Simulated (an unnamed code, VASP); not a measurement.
# Two plane-wave programs on Al

File POSCAR:

```
Al
1.0
    0.0632493750      2.0239800000      2.0239800000
    2.0239800000      0.0632493750      2.0239800000
    2.0872293750      2.0872293750      0.0000000000
Al
1
Direct
    0.0000000000      0.0000000000      0.0000000000
```

File INCAR.step1:

```
SYSTEM = Al
PREC = Accurate ; ENCUT = 520
ISMEAR = 0 ; SIGMA = 0.15
LREAL = .FALSE. ; LASPH = .TRUE.
NELM = 80 ; NBANDS = 8
GGA = PE ; ALGO = Normal
EDIFF = 1E-4 ; LWAVE = .TRUE.
LCHARG = .FALSE.
```

The input INCAR.step2:

```
SYSTEM = Al
PREC = Accurate ; ENCUT = 520
EDIFF = 1E-6 ; ISMEAR = 0
SIGMA = 0.15 ; LREAL = .FALSE.
LASPH = .TRUE. ; NELM = 80
ALGO = Normal ; ISIF = 2
LWAVE = .FALSE. ; LCHARG = .FALSE.
METAGGA = R2SCAN ; LMIXTAU = .TRUE.
NBANDS = 8 ; ISTART = 1
```

KPOINTS

```
regular mesh
0
G
  20 20 20
  0 0 0
```

Input for the unnamed code:

```yaml
crystal:
  lattice:
    - [0.063249375, 2.02398, 2.02398]
    - [2.02398, 0.063249375, 2.02398]
    - [2.087229375, 2.087229375, 0.0]
  atoms:
    - { symbol: Al, position: [0.0, 0.0, 0.0] }
basis:
  ecutwfc: 500
kpoints:
  mp_grid: { grid: [20, 20, 20] }
hamiltonian:
  xc: r2scan
scf:
  occupations: { method: gaussian, width: 0.15 }
output:
  forces: true
  stress: true
  eigenvalues: true
```

Change from the starting cell: strain +0.0625 x Voigt [0, 0, 0, 0, 0, 1], atoms carried along.

Alike in both runs: task single point; functional r2SCAN; k mesh 20 × 20 × 20; occupations gaussian, width 0.15 eV; no spin polarisation.

|  | VASP | unnamed code |
| --- | --- | --- |
| version | VASP 6.6.1 | unnamed code |
| potentials or method | VASP PAW PBE potentials, release 64 (Al) | scalar-relativistic, plane waves, PAW |
| plane-wave cutoff (eV) | 520 | 500 |
| valence electrons in the cell | 3 | 3 |

VASP gave:

```
gap on the k mesh at the Fermi level (eV)                     : none
pressure (GPa)                                                : -3.3
traceless stress, the component that is largest in VASP (GPa) : -2.30
```

What did the unnamed code give for the same quantities?

gap on the k mesh at the Fermi level (eV): none; pressure (GPa): -3.0; traceless stress, the component that is largest in VASP (GPa): -2.31.

VASP's potentials were made for PBE, not for r2SCAN. A gap of «none» marks a metal or a gap that the smearing closes.

Cost of the runs:

- unnamed code: 16 s of wall time on 1 thread of an Arm Neoverse V1, started by `dft run input.yaml --threads 1 --pin off --max-ram 2560MiB --backend cpu --events-out ev --progress --plain --runs-dir out`.

Each run was timed once on a host shared with other jobs, which can slow it. A run may also have computed things that aren't shown. The unnamed code was a development build.
